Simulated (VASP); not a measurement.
# Ga (Im-3m) in VASP: relaxation of cell and atoms with PBE

Aim: the relaxation of cell and atoms of Ga with PBE.

Everything below comes from runs of VASP 6.6.1. Logs are shortened: lines on timing, memory, paths and dates and some standing lists are left out, and cuts for length are marked.

## 1. The cell of the first run

The structure is cubic, space group Im-3m (No. 229). Conventional cell: a = 6.324 Å, b = 6.324 Å, c = 6.324 Å, α = 90.00°, β = 90.00°, γ = 90.00°. Ga (site symmetry 4mm) has 5 Ga at 2.45 to 2.74 Å within 3.2 Å.

The cell was generated, and may not be a known phase.

## 2. Relaxation of cell and atoms, PBE

INCAR reads:

```
  PREC = Accurate
  ENCUT = 500
  EDIFF = 1E-7
  ISMEAR = 0
  SIGMA = 0.1
  LREAL = False
  LASPH = True
  NELM = 120
  ALGO = Normal
  ISIF = 3
  LWAVE = False
  LCHARG = False
  GGA = PE
  IBRION = 2
  NSW = 100
  EDIFFG = -0.01
  GGA_COMPAT = False
  NELMIN = 4
```

KPOINTS reads:

```
regular mesh
0
Gamma
  8 8 8
```

POSCAR reads:

```
Ga
1.0
   -3.1619040311      3.1619040311      3.1619040311
    3.1619040311     -3.1619040311      3.1619040311
    3.1619040311      3.1619040311     -3.1619040311
Ga
6
Direct
    0.0000000000      0.3061021828      0.3061021828
    0.3061021828      0.0000000000      0.3061021828
    0.0000000000      0.6938978172      0.6938978172
    0.6938978172      0.0000000000      0.6938978172
    0.3061021828      0.3061021828      0.0000000000
    0.6938978172      0.6938978172      0.0000000000
```

Potentials or basis: VASP PAW PBE potentials, release 64 (Ga_d).

Run with:

```console
cat potpaw_PBE.64/Ga_d/POTCAR > POTCAR
mpirun -np 1 vasp_std > vasp.out
```

OUTCAR:

```text
PREC = Accurate
   ENCUT = 500
   EDIFF = 1E-7
   ISMEAR = 0
   LREAL = False
   LASPH = True
   NELM = 120
   ISIF = 3
   GGA = PE
   IBRION = 2
   NSW = 100
   EDIFFG = -0.01
   NELMIN = 4

 ion  position               nearest neighbor table
   1  0.000  0.306  0.306-   3 2.45   2 2.74   5 2.74   4 2.74   6 2.74
   2  0.306  0.000  0.306-   4 2.45   1 2.74   5 2.74   3 2.74   6 2.74
   3  0.000  0.694  0.694-   1 2.45   2 2.74   5 2.74   4 2.74   6 2.74
   4  0.694  0.000  0.694-   2 2.45   1 2.74   5 2.74   3 2.74   6 2.74
   5  0.306  0.306  0.000-   6 2.45   2 2.74   1 2.74   3 2.74   4 2.74
   6  0.694  0.694  0.000-   5 2.45   1 2.74   3 2.74   4 2.74   2 2.74

  LATTYP: Found a body centered cubic cell.
 ALAT       =     6.3238080622

  Lattice vectors:

 A1 = (  -3.1619040311,   3.1619040311,   3.1619040311)
 A2 = (   3.1619040311,  -3.1619040311,   3.1619040311)
 A3 = (   3.1619040311,   3.1619040311,  -3.1619040311)

Analysis of symmetry for initial positions (statically):
=====================================================================
 Subroutine PRICEL returns:
 Original cell was already a primitive cell.

 Routine SETGRP: Setting up the symmetry group for a
 body centered cubic supercell.

 Subroutine GETGRP returns: Found 48 space group operations
 (whereof 48 operations were pure point group operations)
 out of a pool of 48 trial point group operations.

The static configuration has the point symmetry O_h .

Analysis of symmetry for dynamics (positions and initial velocities):
=====================================================================
 Subroutine PRICEL returns:
 Original cell was already a primitive cell.

 Routine SETGRP: Setting up the symmetry group for a
 body centered cubic supercell.

 Subroutine GETGRP returns: Found 48 space group operations
 (whereof 48 operations were pure point group operations)
 out of a pool of 48 trial point group operations.

The dynamic configuration has the point symmetry O_h .

 Subroutine INISYM returns: Found 48 space group operations
 (whereof 48 operations are pure point group operations),
 and found     1 'primitive' translations

----------------------------------------------------------------------------------------

                                     Primitive cell

  volume of cell :     126.4463

  direct lattice vectors                    reciprocal lattice vectors
    -3.161904031  3.161904031  3.161904031     0.000000000  0.158132567  0.158132567
     3.161904031 -3.161904031  3.161904031     0.158132567  0.000000000  0.158132567
     3.161904031  3.161904031 -3.161904031     0.158132567  0.158132567  0.000000000

  length of vectors
     5.476578431  5.476578431  5.476578431     0.223633220  0.223633220  0.223633220

  position of ions in fractional coordinates (direct lattice)
     0.000000000  0.306102183  0.306102183
     0.306102183  0.000000000  0.306102183
     0.000000000  0.693897817  0.693897817
     0.693897817  0.000000000  0.693897817
     0.306102183  0.306102183  0.000000000
     0.693897817  0.693897817  0.000000000

  ion indices of the primitive-cell ions
   primitive index   ion index
                 1           1
                 2           2
                 3           3
                 4           4
                 5           5
                 6           6

----------------------------------------------------------------------------------------
[... 77 lines left out ...]
   ISYM   =      2    0-nonsym 1-usesym 2-fastsym
   POTIM  = 0.5000    time-step for ionic-motion
   TEBEG  =    0.0;   TEEND  =   0.0 temperature during run
   PSTRESS=    0.0 pullay stress
   NELECT =      78.0000    total number of electrons
   NUPDOWN=      -1.0000    fix difference up-down
   EMIN   =  10.00;   EMAX   =-10.00  energy-range for DOS
   EFERMI =   0.00;   METHOD = LEGACY
   ISMEAR =     0;   SIGMA  =   0.10  broadening in eV -4-tet -1-fermi 0-gaus
   EFERMI_NEDOS =   21; number of points for ismear=-14 and -15
   IALGO  =     38    algorithm
   IMIX   =      4    mixing-type and parameters
     AMIX     =   0.40;   BMIX     =  1.00
     AMIX_MAG =   1.60;   BMIX_MAG =  1.00
  volume/ion in A,a.u.               =      21.07       142.22
  Fermi-wavevector in a.u.,A,eV,Ry     =   1.393599  2.633519 26.424105  1.942117
  Thomas-Fermi vector in A             =   2.517229
   LORBIT       =      0    0 simple, 1 ext, 2 COOP (PROOUT), +10 PAW based schemes
   GGA     = PE    functional components
   LHFCALC =     F    Hartree Fock is set to
   AEXX    =    0.0000 exact exchange contribution
   IVDW    =     0    specifies the selected vdW correction
   LEPSILON=     F    determine dielectric tensor
   LRPA    =     F    only Hartree local field effects (RPA)
 conjugate gradient relaxation of ions
 non-spin polarized calculation
 Gauss-broadening in eV      SIGMA  =   0.10
  energy-cutoff  :      500.00
  volume of cell :      126.45
 maximum number of plane-waves:      3252
   NGX = 19   NGY = 19   NGZ = 19

--------------------------------------- Ionic step        1  -------------------------------------------

 number of electron      77.9999997 magnetization

 Free energy of the ion-electron system (eV)
  ---------------------------------------------------
  ext. energy  EPLUGINS =         0.00000000
  ---------------------------------------------------
  free energy    TOTEN  =       -16.60520699 eV

  energy without entropy =      -16.58855528  energy(sigma->0) =      -16.59688114

------------------------ aborting loop because EDIFF is reached ----------------------------------------

  FORCE on cell =-STRESS in cart. coord.  units (eV):
  Direction    XX          YY          ZZ          XY          YZ          ZX
  --------------------------------------------------------------------------------------
  -------------------------------------------------------------------------------------
  Total       -0.0888689     -0.0888689     -0.0888689     -0.0000000     -0.0000000      0.0000000
  in kB       -1.1260409     -1.1260409     -1.1260409     -0.0000000     -0.0000000      0.0000000
  external PRESSURE =      -1.1260409 kB  Pullay stress =       0.0000000 kB

 VOLUME and BASIS-vectors are now :
 -----------------------------------------------------------------------------
  energy-cutoff  :      500.00
  volume of cell :      126.45
      direct lattice vectors                 reciprocal lattice vectors
    -3.161904031  3.161904031  3.161904031     0.000000000  0.158132567  0.158132567
     3.161904031 -3.161904031  3.161904031     0.158132567  0.000000000  0.158132567
     3.161904031  3.161904031 -3.161904031     0.158132567  0.158132567  0.000000000

 POSITION                                       TOTAL-FORCE (eV/Angst)
 -----------------------------------------------------------------------------------
      1.93573      0.00000      0.00000        -0.033645      0.000000     -0.000000
      0.00000      1.93573      0.00000        -0.000000     -0.033645     -0.000000
      4.38808      0.00000      0.00000         0.033645      0.000000     -0.000000
      0.00000      4.38808      0.00000        -0.000000      0.033645     -0.000000
      0.00000      0.00000      1.93573        -0.000000      0.000000     -0.033645
      0.00000      0.00000      4.38808        -0.000000     -0.000000      0.033645
 -----------------------------------------------------------------------------------
    total drift:                               -0.000000     -0.000000      0.000000

  FREE ENERGIE OF THE ION-ELECTRON SYSTEM (eV)
  ---------------------------------------------------
  free  energy   TOTEN  =       -16.6052069938 eV

  energy  without entropy=      -16.5885552817  energy(sigma->0) =      -16.59688114

--------------------------------------- Ionic step        2  -------------------------------------------

 number of electron      78.0000001 magnetization

 Free energy of the ion-electron system (eV)
  ---------------------------------------------------
  ext. energy  EPLUGINS =         0.00000000
  ---------------------------------------------------
  free energy    TOTEN  =       -16.60549433 eV

  energy without entropy =      -16.58869812  energy(sigma->0) =      -16.59709623

 E-fermi :   4.5439     XC(G=0): -10.3649

 val. band max:        4.5303334605   @ k =   0.1250   0.1250   0.0000
 cond. band min:       4.5722038724   @ k =   0.2500   0.2500   0.1250
 fundamental gap:      0.0418704119
 Fermi energy:         4.5438835654

 k-point     1 :       0.0000    0.0000    0.0000
  band No.  band energies     occupation
      1     -10.8294      2.00000
      2     -10.5654      2.00000
      3     -10.5654      2.00000
      4     -10.5654      2.00000
      5     -10.5509      2.00000
      6     -10.5509      2.00000
[... 1165 lines left out ...]
     45       9.0623      0.00000
     46       9.5055      0.00000

 [... further k-points ...]

------------------------ aborting loop because EDIFF is reached ----------------------------------------

  FORCE on cell =-STRESS in cart. coord.  units (eV):
  Direction    XX          YY          ZZ          XY          YZ          ZX
  --------------------------------------------------------------------------------------
  -------------------------------------------------------------------------------------
  Total       -0.0228537     -0.0228537     -0.0228537     -0.0000000      0.0000000     -0.0000000
  in kB       -0.2901971     -0.2901971     -0.2901971     -0.0000000      0.0000000     -0.0000000
  external PRESSURE =      -0.2901971 kB  Pullay stress =       0.0000000 kB

 VOLUME and BASIS-vectors are now :
 -----------------------------------------------------------------------------
  energy-cutoff  :      500.00
  volume of cell :      126.18
      direct lattice vectors                 reciprocal lattice vectors
    -3.159644708  3.159644708  3.159644708     0.000000000  0.158245640  0.158245640
     3.159644708 -3.159644708  3.159644708     0.158245640  0.000000000  0.158245640
     3.159644708  3.159644708 -3.159644708     0.158245640  0.158245640  0.000000000

 POSITION                                       TOTAL-FORCE (eV/Angst)
 -----------------------------------------------------------------------------------
     -1.22692      3.15964      3.15964        -0.002051      0.000000      0.000000
      3.15964     -1.22692      3.15964        -0.000000     -0.002051      0.000000
      1.22692      3.15964      3.15964         0.002051      0.000000      0.000000
      3.15964      1.22692      3.15964        -0.000000      0.002051      0.000000
      3.15964      3.15964     -1.22692        -0.000000     -0.000000     -0.002051
      3.15964      3.15964      1.22692        -0.000000      0.000000      0.002051
 -----------------------------------------------------------------------------------
    total drift:                                0.000000      0.000000     -0.000000

  FREE ENERGIE OF THE ION-ELECTRON SYSTEM (eV)
  ---------------------------------------------------
  free  energy   TOTEN  =       -16.6054943342 eV

  energy  without entropy=      -16.5886981220  energy(sigma->0) =      -16.59709623

 reached required accuracy - stopping structural energy minimisation
```

It took 5.9 min on 1 thread of Oxide Virtual Turin-like, shared host; peak memory 0.27 GiB.

What came out:

```
Free energy                           : -16.6055 eV
Relaxed volume                        : 21.03 Å³/atom
Relaxed cell                          : a = 5.473 Å, b = 5.473 Å, c = 5.473 Å, α = 109.47°, β = 109.47°, γ = 109.47°
Space group after relaxing (to 0.1 Å) : Im-3m (No. 229)
Energy gained by relaxing             : 0.0 meV/atom
Ionic steps                           : 2
Pressure after relaxing               : 0.0 GPa
Band gap on the k mesh                : zero (bands 39 and 40 overlap by 2.08 eV)
```

Forces in eV/Å, atoms in the order of the input:
```
Ga  -0.002  0.000  0.000
Ga   0.000 -0.002  0.000
Ga   0.002  0.000  0.000
Ga   0.000  0.002  0.000
Ga   0.000  0.000 -0.002
Ga   0.000  0.000  0.002
```

Step by step:
| step | energy change (eV) | largest force (eV/Å) | pressure (GPa) | volume (Å³) |
| --- | --- | --- | --- | --- |
| 1 | 0.0000 | 0.0336 | -0.11 | 126.45 |
| 2 | -0.0003 | 0.0021 | -0.03 | 126.18 |

Final structure:
```cif
data_structure
_symmetry_space_group_name_H-M 'P 1'
_symmetry_Int_Tables_number 1
_cell_length_a 5.4727
_cell_length_b 5.4727
_cell_length_c 5.4727
_cell_angle_alpha 109.471
_cell_angle_beta 109.471
_cell_angle_gamma 109.471
_cell_volume 126.18
loop_
_atom_site_label
_atom_site_type_symbol
_atom_site_fract_x
_atom_site_fract_y
_atom_site_fract_z
_atom_site_occupancy
Ga1 Ga 0.00000 0.30585 0.30585 1
Ga2 Ga 0.30585 0.00000 0.30585 1
Ga3 Ga 0.00000 0.69415 0.69415 1
Ga4 Ga 0.69415 0.00000 0.69415 1
Ga5 Ga 0.30585 0.30585 0.00000 1
Ga6 Ga 0.69415 0.69415 0.00000 1
```

The gap in the log of VASP goes by the Fermi energy; the results here count the filled bands.